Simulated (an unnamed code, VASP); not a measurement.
**Ti3Se in VASP and in the unnamed code**

File INCAR:

```
SYSTEM = Ti3Se
  PREC = Accurate
  ENCUT = 520
  EDIFF = 1E-6
  ISMEAR = -1
  SIGMA = 0.05
  LREAL = .False.
  LASPH = .True.
  NELM = 150
  ALGO = Normal
  ISIF = 2
  LWAVE = .False.
  LCHARG = .False.
  MAGMOM = 0 0 0 0 0 0 0 0 0 0 0 0
  LORBIT = 11
  LSORBIT = .True.
  GGA_COMPAT = .False.
  LORBMOM = .True.
  LMAXMIX = 4
  GGA = PS
  NBANDS = 56
```

File KPOINTS:

```
Automatic mesh
0
Gamma
  10 10 4
  0 0 0
```

File POSCAR:

```
Ti3Se
1.0
    3.1974455988      0.0000000000      0.0000000000
   -1.5987227994      2.7690691158      0.0000000000
    0.0000000000      0.0000000000      7.9427450000
Se Ti
1 3
Direct
    0.0000000000      0.0000000000      0.0000000000
    0.6666666667      0.3333333333      0.5000000000
    0.3333333333      0.6666666667      0.7729020000
    0.3333333333      0.6666666667      0.2270980000
```

input.yaml

```yaml
crystal:
  lattice:
    - [3.1974455988, 0.0, 0.0]
    - [-1.5987227994, 2.7690691158, 0.0]
    - [0.0, 0.0, 7.942745]
  atoms:
    - { symbol: Se, position: [0.0, 0.0, 0.0] }
    - { symbol: Ti, position: [0.6666666667, 0.3333333333, 0.5] }
    - { symbol: Ti, position: [0.3333333333, 0.6666666667, 0.772902] }
    - { symbol: Ti, position: [0.3333333333, 0.6666666667, 0.227098] }
hamiltonian:
  xc: pbesol
  pseudopotentials: { kind: paw_fr }
magnetization:
  noncollinear: true
  spin_orbit: true
kpoints:
  mp_grid: { grid: [10, 10, 4] }
  band_path:
    path:
      - [[0.0, 0.0, 0.0], [0.5, 0.0, 0.0], [0.3333333333, 0.3333333333, 0.0], [0.0, 0.0, 0.0], [0.0, 0.0, 0.5], [0.5, 0.0, 0.5], [0.3333333333, 0.3333333333, 0.5], [0.0, 0.0, 0.5]]
      - [[0.5, 0.0, 0.5], [0.5, 0.0, 0.0]]
      - [[0.3333333333, 0.3333333333, 0.0], [0.3333333333, 0.3333333333, 0.5]]
    npoints: 14
scf:
  occupations: { method: fermi_dirac, width: 0.05 }
  n_extra_bands: 10
output:
  forces: true
  stress: true
  eigenvalues: true
  fatbands: false
  write_density: true
  write_potential: true
  elf: true
  volumetric_format: npy
```

Alike in both runs: functional PBEsol; k mesh 10 × 10 × 4; occupations fermi-dirac, width 0.05 eV; non-collinear spin, spin-orbit coupling.

|  | VASP | unnamed code |
| --- | --- | --- |
| version | VASP 6.6.1 | unnamed code |
| potentials or method | VASP PAW PBE potentials, release 64 (Se, Ti_sv) | unnamed-code PAW |
| plane-wave cutoff (eV) | 520 | 420 |
| valence electrons in the cell | 42 | 52 |
| task | single point | band structure |

|  | VASP | unnamed code | unnamed code less VASP |
| --- | --- | --- | --- |
| pressure (GPa) | -4.3 | -4.4 | -0.10 |
| traceless stress, the component that is largest in VASP (GPa) | -0.23 | -0.24 | -0.007 |
| rms of the force components (eV/Å) | 0.028 | 0.039 | +0.0112 |

VASP's potentials were made for PBE, not for PBEsol. Atom by atom the forces differ by 0.011 eV/Å (rms over components). VASP's potentials hold 42 valence electrons a cell and the unnamed code's 52, so a difference there can come from the potentials and not from the codes.

Time and hardware:

|  | VASP | unnamed code |
| --- | --- | --- |
| wall time | not given | 97 s |
| run on | 1 core | 2 threads |
| processor | Intel Xeon 6975P-C (Granite Rapids) | Arm Neoverse V2 |
| launch command | `mpirun -np 1 vasp_ncl > vasp.out` | `dft run input.yaml --threads 2 --pin off --max-ram 5632MiB --backend cpu --events-out ev --progress --plain --runs-dir out` |

Each run was timed once on a host shared with other jobs, which can slow it. A time includes anything else that the run computed. The unnamed code was a development build.
